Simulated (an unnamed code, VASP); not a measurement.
One calculation of SnO2, two programs

File INCAR:

```
PREC     = Accurate       # precision mode
ENCUT    = 520            # plane-wave cutoff, eV
EDIFF    = 1E-7           # SCF threshold, eV
ISMEAR   = 0              # smearing method
SIGMA    = 0.05           # smearing width, eV
LREAL    = False          # projectors in reciprocal space
LASPH    = True           # aspherical terms in the spheres
NELM     = 80             # most SCF steps
ALGO     = Normal         # electronic algorithm
ISIF     = 2              # what is computed and relaxed
LWAVE    = False          # write WAVECAR
LCHARG   = True           # write CHGCAR
GGA      = CA             # functional
LELF     = True           # ELF
LVHAR    = True         
NBANDS   = 64             # bands
```

The input KPOINTS:

```
Automatic mesh
0
Gamma
  6 6 6
```

File POSCAR:

```
SnO2
1.0
    4.6578152375      0.0000000000      0.0000000000
    0.0000000000      5.4908315363      0.0000000000
    0.0000000000      0.0000000000      5.1532576067
Sn O
4 8
Direct
    0.5000000000      0.6673419135      0.7500000000
    0.0000000000      0.8326580865      0.2500000000
    0.5000000000      0.3326580865      0.2500000000
    0.0000000000      0.1673419135      0.7500000000
    0.7309254637      0.6050162923      0.0776916535
    0.2309254637      0.8949837077      0.9223083465
    0.7690745363      0.8949837077      0.5776916535
    0.2690745363      0.6050162923      0.4223083465
    0.7309254637      0.3949837077      0.5776916535
    0.2309254637      0.1050162923      0.4223083465
    0.7690745363      0.1050162923      0.0776916535
    0.2690745363      0.3949837077      0.9223083465
```

Input for the unnamed code:

```yaml
crystal:
  lattice:
    - [4.6578152375, 0.0, 0.0]
    - [0.0, 5.4908315363, 0.0]
    - [0.0, 0.0, 5.1532576067]
  atoms:
    - { symbol: Sn, position: [0.5, 0.6673419135, 0.75] }
    - { symbol: Sn, position: [0.0, 0.8326580865, 0.25] }
    - { symbol: Sn, position: [0.5, 0.3326580865, 0.25] }
    - { symbol: Sn, position: [0.0, 0.1673419135, 0.75] }
    - { symbol: O, position: [0.7309254637, 0.6050162923, 0.0776916535] }
    - { symbol: O, position: [0.2309254637, 0.8949837077, 0.9223083465] }
    - { symbol: O, position: [0.7690745363, 0.8949837077, 0.5776916535] }
    - { symbol: O, position: [0.2690745363, 0.6050162923, 0.4223083465] }
    - { symbol: O, position: [0.7309254637, 0.3949837077, 0.5776916535] }
    - { symbol: O, position: [0.2309254637, 0.1050162923, 0.4223083465] }
    - { symbol: O, position: [0.7690745363, 0.1050162923, 0.0776916535] }
    - { symbol: O, position: [0.2690745363, 0.3949837077, 0.9223083465] }
basis:
  ecutwfc: 520.0
kpoints:
  mp_grid: { grid: [6, 6, 6] }
hamiltonian:
  xc: lda
  pseudopotentials: { kind: paw, paw: { folder: soft_1 } }
scf:
  occupations: { method: gaussian, width: 0.05 }
output:
  forces: true
  stress: true
  eigenvalues: true
```

Change from the starting cell: volume 10.983 Å^3 an atom, stretch along b over the lengths across it, relative to the relaxed cell 0.9736.

Alike in both runs: task single point; functional LDA; k mesh 6 × 6 × 6; occupations gaussian, width 0.05 eV; no spin polarisation.

|  | VASP | unnamed code |
| --- | --- | --- |
| version | VASP 6.6.1 | unnamed code |
| potentials or method | VASP PAW LDA potentials, release 64 (Sn_d, O), cutoff 520 eV | scalar-relativistic, plane waves, PAW |
| valence electrons in the cell | 104 | 104 |

VASP gave:

```
gap on the k mesh at the Fermi level (eV)                     : 2.15
least direct gap on the mesh (eV)                             : 2.15
pressure (GPa)                                                : 15.3
traceless stress, the component that is largest in VASP (GPa) : 3.15
rms of the force components (eV/Å)                            : 0.120
```

**Question.** Which values does the unnamed code return?

**Answer.** gap on the k mesh at the Fermi level (eV): 2.12; least direct gap on the mesh (eV): 2.12; pressure (GPa): 13.5; traceless stress, the component that is largest in VASP (GPa): 3.20; rms of the force components (eV/Å): 0.106.

LDA's correlation is that of Perdew and Zunger in VASP and of Perdew and Wang (1992) in the unnamed code. Atom by atom the forces differ by 0.015 eV/Å (rms over components).

How long it took:

|  | unnamed code | VASP |
| --- | --- | --- |
| wall time | 24 s | not given |
| run on | 4 threads | 1 core |
| processor | Arm Neoverse N1 | Intel Xeon Platinum 8375C (Ice Lake) |
| launch command | `dft run input.yaml --threads 4 --pin off --max-ram 8192MiB --backend cpu --events-out ev --progress --plain --runs-dir out` | `mpirun -np 1 vasp_std > vasp.out` |

Each time is that of a single run on a shared host, so it is rough. A time includes anything else that the run computed. The unnamed code was a development build. These times show the scale of the cost.
